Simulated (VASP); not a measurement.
Sb, 1 atom in the cell. Symmetry: P4/mmm, No. 123, tetragonal system. The conventional cell has a = 3.128 Å, b = 3.128 Å, c = 3.160 Å, α = 90.00°, β = 90.00°, γ = 90.00°. Within 4.1 Å of Sb (site symmetry 4/mmm) lie 6 Sb at 3.13 to 3.16 Å. This isn't the form of Sb at room conditions, which is rhombohedral. This cell differs from its parent crystal: equal xx and yy strain of -1 %.

| Item | Value |
| --- | --- |
| Program | VASP 6.6.1 |
| Task | electric field gradients |
| Functional | PBEsol |
| Potentials or basis | VASP PAW PBE potentials, release 64 (Sb) |
| Cutoff | 400 eV |
| k mesh | 12 × 12 × 12 |
| Occupations | fermi-dirac, width 0.08 eV |
| Spin | no spin polarisation |
| Dipole correction | no |
| Further INCAR settings | ALGO = Normal; EDIFF = 1e-08; NBANDS = 8 |

Potentials or basis: VASP PAW PBE potentials, release 64 (Sb).

Command:

```console
$ cat potpaw_PBE.64/Sb/POTCAR > POTCAR
$ mpirun -np 1 vasp_std > vasp.out
```

Hardware: 1 thread of Intel Xeon 8481C, with other jobs on the host.

Problem. Estimate the wall time of this run.

Solution. Run time: 19 s on 1 thread of Intel Xeon 8481C (shared host), peak memory 0.15 GiB. Counts: scf iterations 14, k points 196.
